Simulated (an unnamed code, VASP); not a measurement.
One calculation of MoH3, two programs

```
H Mo
1.0
     3.66859    0.00000    0.00000
     0.00000    3.66859    0.00000
     0.00000    0.00000    3.66859
H Mo
3 1
Direct
  0.50000 0.00000 0.00000
  0.00000 0.50000 0.00000
  0.00000 0.00000 0.50000
  0.00000 0.00000 0.00000
```

Change from the starting cell: species swapped into the TaF3 type (Pm-3m, No. 221).

Alike in both runs: task relaxation of cell and atoms; functional PBE; k mesh 10 × 10 × 10; occupations gaussian, width 0.01 eV; collinear spin.

|  | VASP | unnamed code |
| --- | --- | --- |
| version | VASP 6.6.1 | unnamed code |
| potentials or method | VASP PAW PBE potentials, release 64 (H, Mo_sv) | scalar-relativistic, plane waves, PAW |
| plane-wave cutoff (eV) | 600 | 420 |
| valence electrons in the cell | 17 | 17 |

VASP gave:

| Quantity | Value |
| --- | --- |
| gap on the k mesh at the Fermi level, each at its own relaxed structure (eV) | 0.13 |
| net moment per atom (μB) | 0.75 |
| size of the moment on the site where the two differ most (μB) | 2.56 |
| relaxed volume (Å³/atom) | 12.34 |
| relaxed length of the cell vector where the two differ most in proportion (Å) | 3.669 |

Question: What did the unnamed code give for the same quantities?

Answer: gap on the k mesh at the Fermi level, each at its own relaxed structure (eV): 0.14; net moment per atom (μB): 0.75; size of the moment on the site where the two differ most (μB): 1.28; relaxed volume (Å³/atom): 12.34; relaxed length of the cell vector where the two differ most in proportion (Å): 3.669.

Site moments also hang on the region over which each program counts them.

Noted on VASP's run: the relaxation stopped at its first step, so nothing moved.

Cost of the runs:

|  | VASP | unnamed code |
| --- | --- | --- |
| wall time | not given | 16 s |
| run on | 1 core | 1 thread |
| processor | AMD EPYC 9R45 (Zen 5) | Intel Xeon at 2.7 GHz |
| launch command | `mpirun -np 1 vasp_std > vasp.out` | `dft run input.yaml --threads 1 --pin off --max-ram 2560MiB --backend cpu --events-out ev --progress --plain --runs-dir out` |

Each run was timed once on a shared host, so it is rough. The unnamed code's time covers its whole relaxation, of 2 steps. The unnamed code was a development build. These times show the scale of the cost.
